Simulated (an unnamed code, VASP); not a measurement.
## One calculation of MgSe, two programs

```xyz
2
Lattice="0.0000 2.9689 2.9689 2.9689 0.0000 2.9689 2.9689 2.9689 0.0000" Properties=species:S:1:pos:R:3 pbc="T T T"
Mg    0.0000    0.0000    0.0000
Se    1.4845    1.4845    1.4845
```

Alike in both runs: task single point; functional LDA; k mesh 8 × 8 × 8; occupations gaussian, width 0.05 eV; no spin polarisation.

|  | VASP | unnamed code |
| --- | --- | --- |
| version | VASP 6.6.1 | unnamed code |
| potentials or method | VASP PAW LDA potentials, release 64 (Mg, Se), cutoff 600 eV | scalar-relativistic, plane waves, PAW |
| valence electrons in the cell | 8 | 26 |

The unnamed code gave:

- gap on the k mesh at the Fermi level (eV): 2.40
- least direct gap on the mesh (eV): 2.40
- pressure (GPa): -1.6

What did VASP give for the same quantities?

gap on the k mesh at the Fermi level (eV): 2.42; least direct gap on the mesh (eV): 2.42; pressure (GPa): -1.7.

LDA's correlation is that of Perdew and Zunger in VASP and of Perdew and Wang (1992) in the unnamed code. VASP's potentials hold 8 valence electrons a cell and the unnamed code's 26, so a difference there can come from the potentials and not from the codes.

Run times:

- unnamed code: 1.2 s of wall time on 1 thread (processor not recorded), started by `dft run input.yaml --threads 1 --pin off --max-ram 1228MiB --backend cpu --events-out ev --progress --plain --runs-dir out`.

Each run was timed once on a shared host, so it is rough. A run may also have computed things that aren't shown. The unnamed code was a development build.
